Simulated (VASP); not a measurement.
# Ti3Se (P-6m2) in VASP: single point with PBEsol

Aim: the single point of Ti3Se with PBEsol.

All numbers are computed with VASP 6.6.1; they aren't measurements. Logs are shortened: lines on timing, memory, paths and dates and some standing lists are left out, and cuts for length are marked.

## 1. The cell of the first run

It takes space group P-6m2 (No. 187, hexagonal). Conventional cell: a = 3.197 Å, b = 3.197 Å, c = 7.943 Å, α = 90.00°, β = 90.00°, γ = 120.00°. Se (site symmetry -6m2) has 6 Ti at 2.58 Å and 6 Se at 3.20 Å within 3.4 Å. Within 3.8 Å of Ti (site symmetry -6m2) lie 12 Ti at 2.85 to 3.20 Å. Ti (site symmetry 3m) has 3 Se at 2.58 Å and 9 Ti at 2.85 to 3.20 Å within 3.4 Å.

## 2. Single point, PBEsol

Contents of POSCAR:

```
Ti3Se
1.0
    3.1974455988      0.0000000000      0.0000000000
   -1.5987227994      2.7690691158      0.0000000000
    0.0000000000      0.0000000000      7.9427450000
Se Ti
1 3
Direct
    0.0000000000      0.0000000000      0.0000000000
    0.6666666667      0.3333333333      0.5000000000
    0.3333333333      0.6666666667      0.7729020000
    0.3333333333      0.6666666667      0.2270980000
```

Contents of INCAR.step1:

```
SYSTEM = Ti3Se
PREC = Accurate
ENCUT = 520
EDIFF = 1E-6
ISMEAR = -1
SIGMA = 0.05
LREAL = .FALSE.
LASPH = .TRUE.
NELM = 80
ALGO = Normal
ISIF = 2
LWAVE = .FALSE.
LCHARG = .TRUE.
LMAXMIX = 4
GGA = PS
NBANDS = 29
```

Contents of KPOINTS.step1:

```
regular mesh
0
G
  10 10 4
  0 0 0
```

Contents of INCAR.step2:

```
SYSTEM = Ti3Se
PREC = Accurate
ENCUT = 520
EDIFF = 1E-6
ISMEAR = -5
SIGMA = 0.05
LREAL = .FALSE.
LASPH = .TRUE.
NELM = 80
ALGO = Normal
ISIF = 2
LWAVE = .FALSE.
LCHARG = .FALSE.
LMAXMIX = 4
GGA = PS
LORBIT = 11
NBANDS = 29
NEDOS = 2001
ICHARG = 11
```

Contents of KPOINTS.step2:

```
regular mesh
0
G
  15 15 6
  0 0 0
```

Potentials or basis: VASP PAW PBE potentials, release 64 (Se, Ti_sv).

Command:

```
> cat potpaw_PBE.64/Se/POTCAR potpaw_PBE.64/Ti_sv/POTCAR > POTCAR
> cp INCAR.step1 INCAR
> cp KPOINTS.step1 KPOINTS
> mpirun -np 1 vasp_std > vasp.out
> cp INCAR.step2 INCAR
> cp KPOINTS.step2 KPOINTS
> mpirun -np 1 vasp_std > vasp.out
```

OUTCAR:

```text
SYSTEM = Ti3Se
   PREC = Accurate
   ENCUT = 520
   EDIFF = 1E-6
   ISMEAR = -5
   LREAL = .FALSE.
   LASPH = .TRUE.
   NELM = 80
   ISIF = 2
   GGA = PS
   LORBIT = 11
   ICHARG = 11

 ion  position               nearest neighbor table
   1  0.000  0.000  0.000-   3 2.58   4 2.58   3 2.58   4 2.58   3 2.58   4 2.58
   2  0.667  0.333  0.500-   3 2.85   4 2.85   3 2.85   4 2.85   3 2.85   4 2.85
   3  0.333  0.667  0.773-   1 2.58   1 2.58   1 2.58   2 2.85   2 2.85   2 2.85
   4  0.333  0.667  0.227-   1 2.58   1 2.58   1 2.58   2 2.85   2 2.85   2 2.85

  LATTYP: Found a hexagonal cell.
 ALAT       =     3.1974455988
 C/A-ratio  =     2.4840907389

  Lattice vectors:

 A1 = (   3.1974455988,   0.0000000000,   0.0000000000)
 A2 = (  -1.5987227994,   2.7690691158,   0.0000000000)
 A3 = (   0.0000000000,   0.0000000000,   7.9427450000)

Analysis of symmetry for initial positions (statically):
=====================================================================
 Subroutine PRICEL returns:
 Original cell was already a primitive cell.

 Routine SETGRP: Setting up the symmetry group for a
 hexagonal supercell.

 Subroutine GETGRP returns: Found 12 space group operations
 (whereof 12 operations were pure point group operations)
 out of a pool of 24 trial point group operations.

The static configuration has the point symmetry D_3h.

Analysis of symmetry for dynamics (positions and initial velocities):
=====================================================================
 Subroutine PRICEL returns:
 Original cell was already a primitive cell.

 Routine SETGRP: Setting up the symmetry group for a
 hexagonal supercell.

 Subroutine GETGRP returns: Found 12 space group operations
 (whereof 12 operations were pure point group operations)
 out of a pool of 24 trial point group operations.

The dynamic configuration has the point symmetry D_3h.

 Subroutine INISYM returns: Found 12 space group operations
 (whereof 12 operations are pure point group operations),
 and found     1 'primitive' translations

----------------------------------------------------------------------------------------

                                     Primitive cell

  volume of cell :      70.3247

  direct lattice vectors                    reciprocal lattice vectors
     3.197445599  0.000000000  0.000000000     0.312749653  0.180566096  0.000000000
    -1.598722799  2.769069116  0.000000000     0.000000000  0.361132192  0.000000000
     0.000000000  0.000000000  7.942745000     0.000000000  0.000000000  0.125901058

  length of vectors
     3.197445599  3.197445599  7.942745000     0.361132192  0.361132192  0.125901058

  position of ions in fractional coordinates (direct lattice)
     0.000000000  0.000000000  0.000000000
     0.666666667  0.333333333  0.500000000
     0.333333333  0.666666667  0.772902000
     0.333333333  0.666666667  0.227098000

  ion indices of the primitive-cell ions
   primitive index   ion index
                 1           1
                 2           2
                 3           3
                 4           4

----------------------------------------------------------------------------------------

 KPOINTS: regular mesh

Automatic generation of k-mesh.
 Grid dimensions read from file:
 generate k-points for:   15   15    6

 Generating k-lattice:

  Cartesian coordinates                     Fractional coordinates (reciprocal lattice)
     0.020849977  0.012037740  0.000000000     0.066666667  0.000000000  0.000000000
     0.000000000  0.024075479  0.000000000     0.000000000  0.066666667  0.000000000
     0.000000000  0.000000000  0.020983510     0.000000000  0.000000000  0.166666667

  Length of vectors
     0.024075479  0.024075479  0.020983510

  Shift w.r.t. Gamma in fractional coordinates (k-lattice)
     0.000000000  0.000000000  0.000000000

 TETIRR: Found   1374 inequivalent tetrahedra from     8100

 Subroutine IBZKPT returns following result:
 ===========================================

 Found    108 irreducible k-points:

 Following reciprocal coordinates:
            Coordinates               Weight
  0.000000  0.000000  0.000000      1.000000
  0.066667  0.000000  0.000000      6.000000
  0.133333  0.000000  0.000000      6.000000
  0.200000  0.000000  0.000000      6.000000
  0.266667  0.000000  0.000000      6.000000
  0.333333  0.000000  0.000000      6.000000
[... 16 lines left out ...]
  0.333333  0.200000  0.000000     12.000000
  0.400000  0.200000  0.000000      6.000000
 [... further k-points ...]
   k-points           NKPTS =    108   k-points in BZ     NKDIM =    108   number of bands    NBANDS=     29
   number of dos      NEDOS =   2001   number of ions     NIONS =      4
   total plane-waves  NPLWV =  34560
   dimension x,y,z NGX =    24 NGY =   24 NGZ =   60
   dimension x,y,z NGXF=    48 NGYF=   48 NGZF=  120
   ions per type =               1   3
   NGX,Y,Z   is equivalent  to a cutoff of  12.48, 12.48, 12.56 a.u.
   NGXF,Y,Z  is equivalent  to a cutoff of  24.96, 24.96, 25.12 a.u.
 SYSTEM =  Ti3Se
   PREC   = accura    normal or accurate (medium, high low for compatibility)
   ISTART =      0    job   : 0-new  1-cont  2-samecut
   ICHARG =     11    charge: 1-file 2-atom 10-const
   ISPIN  =      1    spin polarized calculation?
   LNONCOLLINEAR =      F non collinear calculations
   LSORBIT =      F    spin-orbit coupling
   LASPH  =      T    aspherical Exc in radial PAW
   ENCUT  =  520.0 eV  38.22 Ry    6.18 a.u.   5.95  5.95 14.77*2*pi/ulx,y,z
   NELM   =     80;   NELMIN=  2; NELMDL=  0     # of ELM steps
   EDIFF  = 0.1E-05   stopping-criterion for ELM
   LREAL  =      F    real-space projection
   EDIFFG = 0.1E-04   stopping-criterion for IOM
   NSW    =      0    number of steps for IOM
   IBRION =     -1    ionic relax: 0-MD 1-quasi-New 2-CG
   NFREE  =      0    steps in history (QN), initial steepest desc. (CG)
   ISIF   =      2    stress and relaxation
   ISYM   =      2    0-nonsym 1-usesym 2-fastsym
   POTIM  = 0.5000    time-step for ionic-motion
   TEBEG  =    0.0;   TEEND  =   0.0 temperature during run
   PSTRESS=    0.0 pullay stress
   NELECT =      42.0000    total number of electrons
   NUPDOWN=      -1.0000    fix difference up-down
   EMIN   =  10.00;   EMAX   =-10.00  energy-range for DOS
   EFERMI =   0.00;   METHOD = LEGACY
   ISMEAR =    -5;   SIGMA  =   0.05  broadening in eV -4-tet -1-fermi 0-gaus
   EFERMI_NEDOS =   21; number of points for ismear=-14 and -15
   IALGO  =     38    algorithm
   IMIX   =      4    mixing-type and parameters
     AMIX     =   0.40;   BMIX     =  1.00
     AMIX_MAG =   1.60;   BMIX_MAG =  1.00
  volume/ion in A,a.u.               =      17.58       118.64
  Fermi-wavevector in a.u.,A,eV,Ry     =   1.378654  2.605279 25.860428  1.900688
  Thomas-Fermi vector in A             =   2.503696
   LORBIT       =     11    0 simple, 1 ext, 2 COOP (PROOUT), +10 PAW based schemes
   GGA     = PS    functional components
   LHFCALC =     F    Hartree Fock is set to
   AEXX    =    0.0000 exact exchange contribution
   IVDW    =     0    specifies the selected vdW correction
   LEPSILON=     F    determine dielectric tensor
   LRPA    =     F    only Hartree local field effects (RPA)
 non-spin polarized calculation
 Fermi weights with tetrahedron method with Bloechl corrections
  energy-cutoff  :      520.00
  volume of cell :       70.32
 maximum number of plane-waves:      1926
 NGX is ok and might be reduce to    24

 number of electron      42.0000000 magnetization

 Free energy of the ion-electron system (eV)
  ---------------------------------------------------
  ext. energy  EPLUGINS =         0.00000000
  ---------------------------------------------------
  free energy    TOTEN  =       -30.89564529 eV

  energy without entropy =      -30.89564529  energy(sigma->0) =      -30.89564529

 E-fermi :   7.9377     XC(G=0): -11.4815

 val. band max:        7.9198306621   @ k =   0.4000   0.2000   0.3333
 cond. band min:       7.9168237423   @ k =   0.3333   0.3333   0.5000
 fundamental gap:     -0.0030069199
 Fermi energy:         7.9377343909

 k-point     1 :       0.0000    0.0000    0.0000
  band No.  band energies     occupation
      1     -48.8745      2.00000
      2     -48.8532      2.00000
      3     -48.7053      2.00000
      4     -25.4566      2.00000
      5     -25.3608      2.00000
      6     -25.0775      2.00000
[... 21 lines left out ...]
     28       9.6031      0.00000
     29       9.6032      0.00000

 k-point     2 :       0.0667    0.0000    0.0000
  band No.  band energies     occupation
      1     -48.8727      2.00000
      2     -48.8520      2.00000
      3     -48.7049      2.00000
      4     -25.4519      2.00000
      5     -25.3618      2.00000
      6     -25.0858      2.00000
[... 21 lines left out ...]
     28       9.5555      0.00000
     29       9.5923      0.00000

 k-point     3 :       0.1333    0.0000    0.0000
  band No.  band energies     occupation
      1     -48.8676      2.00000
      2     -48.8488      2.00000
      3     -48.7037      2.00000
      4     -25.4384      2.00000
      5     -25.3652      2.00000
      6     -25.1097      2.00000
[... 21 lines left out ...]
     28       9.5359      0.00000
     29       9.6070      0.00000

 k-point     4 :       0.2000    0.0000    0.0000
  band No.  band energies     occupation
      1     -48.8599      2.00000
      2     -48.8440      2.00000
      3     -48.7021      2.00000
      4     -25.4183      2.00000
      5     -25.3718      2.00000
      6     -25.1575      2.00000
[... 21 lines left out ...]
     28       9.6197      0.00000
     29       9.7063      0.00000

 k-point     5 :       0.2667    0.0000    0.0000
  band No.  band energies     occupation
      1     -48.8510      2.00000
      2     -48.8385      2.00000
      3     -48.7004      2.00000
      4     -25.3953      2.00000
      5     -25.3819      2.00000
      6     -25.2083      2.00000
[... 21 lines left out ...]
     28       9.7683      0.00000
     29       9.8895      0.00000
[... 510 lines left out ...]
     28      10.2948      0.00000
     29      10.3917      0.00000

 k-point    22 :       0.2667    0.2000    0.0000
  band No.  band energies     occupation
      1     -48.8336      2.00000
      2     -48.8282      2.00000
      3     -48.6976      2.00000
      4     -25.3973      2.00000
      5     -25.3488      2.00000
      6     -25.2636      2.00000
[... 21 lines left out ...]
     28      10.4438      0.00000
     29      10.5135      0.00000

 k-point    23 :       0.3333    0.2000    0.0000
  band No.  band energies     occupation
      1     -48.8290      2.00000
      2     -48.8255      2.00000
      3     -48.6971      2.00000
      4     -25.4018      2.00000
      5     -25.3388      2.00000
      6     -25.2725      2.00000
[... 21 lines left out ...]
     28      10.4463      0.00000
     29      10.6035      0.00000

 k-point    24 :       0.4000    0.2000    0.0000
  band No.  band energies     occupation
      1     -48.8274      2.00000
      2     -48.8246      2.00000
      3     -48.6969      2.00000
      4     -25.4035      2.00000
      5     -25.3360      2.00000
      6     -25.2743      2.00000
[... 21 lines left out ...]
     28      10.3980      0.00000
     29      10.6782      0.00000

 [... further k-points ...]
[... 5 lines left out ...]
  --------------------------------------------------------------------------------------
  -------------------------------------------------------------------------------------
  Total       -1.9825311     -1.9825311     -2.0007972     -0.0000000      0.0000000      0.0000000
  in kB      -45.1671830    -45.1671830    -45.5833323     -0.0000000      0.0000000      0.0000000
  external PRESSURE =     -45.3058995 kB  Pullay stress =       0.0000000 kB

 VOLUME and BASIS-vectors are now :
 -----------------------------------------------------------------------------
  energy-cutoff  :      520.00
  volume of cell :       70.32
      direct lattice vectors                 reciprocal lattice vectors
     3.197445599  0.000000000  0.000000000     0.312749653  0.180566096  0.000000000
    -1.598722799  2.769069116  0.000000000     0.000000000  0.361132192  0.000000000
     0.000000000  0.000000000  7.942745000     0.000000000  0.000000000  0.125901058

 POSITION                                       TOTAL-FORCE (eV/Angst)
 -----------------------------------------------------------------------------------
      0.00000      0.00000      0.00000        -0.000000      0.000000      0.000000
      1.59872      0.92302      3.97137         0.000000      0.000000      0.000000
     -0.00000      1.84605      6.13896        -0.000000     -0.000000      0.083886
     -0.00000      1.84605      1.80378        -0.000000     -0.000000     -0.083886
 -----------------------------------------------------------------------------------
    total drift:                                0.003596     -0.002076      0.000000

  FREE ENERGIE OF THE ION-ELECTRON SYSTEM (eV)
  ---------------------------------------------------
  free  energy   TOTEN  =       -30.8956452852 eV

  energy  without entropy=      -30.8956452852  energy(sigma->0) =      -30.89564529

 total charge

# of ion       s       p       d       tot
------------------------------------------
    1        1.442   2.461   0.080   3.984
    2        2.235   6.114   1.804  10.153
    3        2.196   6.124   1.905  10.225
    4        2.196   6.124   1.905  10.225
--------------------------------------------------
tot          8.069  20.824   5.693  34.586
```

Wall time 1.8 min (1 thread of Intel Xeon Platinum 8488C (Sapphire Rapids), shared host); peak memory 0.31 GiB.

What came out:

```
Valence electrons inside the program's atomic spheres : Se 3.98; Ti 10.15, 10.22 (each value once)
```

Caveat: the PAW data sets were made with another functional, which shifts forces and pressure a little.
